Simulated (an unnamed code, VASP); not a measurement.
# TePt in VASP and in the unnamed code

```
CELL_PARAMETERS angstrom
1.98690 1.14714 6.92274
-1.98690 1.14714 6.92274
0.00000 -2.29428 6.92274
ATOMIC_POSITIONS crystal
Te 0.90944 0.90944 0.90944
Te 0.09537 0.09537 0.09537
Pt 0.63059 0.63059 0.63059
Pt 0.36941 0.36941 0.36941
```

Alike in both runs: task single point; functional PBEsol; k mesh 14 × 14 × 14; occupations fermi-dirac, width 0.05 eV; no spin polarisation.

```csv
,VASP,unnamed code
version,VASP 6.6.1,unnamed code
potentials or method,"VASP PAW PBE potentials, release 64 (Te, Pt), cutoff 500 eV","all-electron LAPW, scalar-relativistic"
```

The unnamed code gave:

* gap on the k mesh at the Fermi level (eV): none
* pressure (GPa): -0.3
* traceless stress, the component that is largest in VASP (GPa): -0.56
* rms of the force components (eV/Å): 0.309

Q: Which values does VASP return?

A: gap on the k mesh at the Fermi level (eV): none; pressure (GPa): -0.5; traceless stress, the component that is largest in VASP (GPa): -0.52; rms of the force components (eV/Å): 0.308.

VASP's potentials were made for PBE, not for PBEsol. Atom by atom the forces differ by 0.002 eV/Å (rms over components). A gap of «none» marks a metal or a gap that the smearing closes. The unnamed code ran all-electron here, and VASP with PAW potentials.

Neither program's run includes spin-orbit coupling.

Cost of the runs:

|  | VASP | unnamed code |
| --- | --- | --- |
| wall time | not given | 6.1 min |
| run on | 1 core | 4 threads |
| processor | virtual AMD Turin | Intel Xeon at 2.7 GHz |
| launch command | `mpirun -np 1 vasp_std > vasp.out` | `dft run input.yaml --threads 4 --pin off --max-ram 10240MiB --backend cpu --events-out ev --progress --plain --runs-dir out` |

Each time is that of a single run on a host shared with other jobs, which can slow it. A run may also have computed things that aren't shown. The unnamed code was a development build.
